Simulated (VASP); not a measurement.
Te2Mo: single point with r2SCAN

Te2Mo, a slab with vacuum:

```
Mo Te
1.0
     3.66820    0.00000    0.00000
    -1.83410    3.17676    0.00000
     0.00000    0.00000   31.53418
Mo Te
1 2
Cartesian
  0.0000 2.1178 9.0000
  1.8341 1.0589 10.7530
  1.8341 1.0589 7.2470
```

This cell differs from its parent crystal: strain +3.0%.

```json
{
  "Program": "VASP 6.6.1",
  "Task": "single point",
  "Functional": "r2SCAN",
  "Potentials or basis": "VASP PAW PBE potentials, release 64 (Mo_sv, Te)",
  "Cutoff": "520 eV",
  "k mesh": "12 × 12 × 1",
  "Occupations": "gaussian, width 0.01 eV",
  "Spin": "no spin polarisation",
  "Dipole correction": "yes",
  "Further INCAR settings": "ALGO = Normal; EDIFF = 1e-06; NBANDS = 20"
}
```

| Item | Value |
| --- | --- |
| Largest force | 0.026 eV/Å |
| Band gap on the k mesh | 0.90 eV |

Forces on the atoms (eV/Å):
```
Mo   0.000  0.000  0.000
Te   0.000  0.000  0.026
Te   0.000  0.000 -0.026
```

Levels at points of the mesh, in eV from the valence-band top:
```tsv
k point	band 9	band 10	band 11	band 12	band 13	band 14	band 15	band 16	band 17	band 18
(0.00, 0.00, 0.00)	-1.95	-1.32	-1.11	-1.11	-0.08	2.93	2.93	3.26	3.26	4.94
(0.50, 0.00, 0.00)	-3.38	-2.47	-1.40	-0.69	-0.60	1.30	1.67	3.51	3.78	4.35
```

It took 11 min on 1 thread of Intel(R) Xeon(R) Platinum 8488C (Sapphire Rapids), on a shared host, peak memory 0.54 GiB.

Caveat: the cell differs from its parent crystal (strain +3.0%); the PAW data sets were made with another functional, which shifts forces and pressure a little; spin-orbit coupling is left out, which moves the levels of the heavy elements.
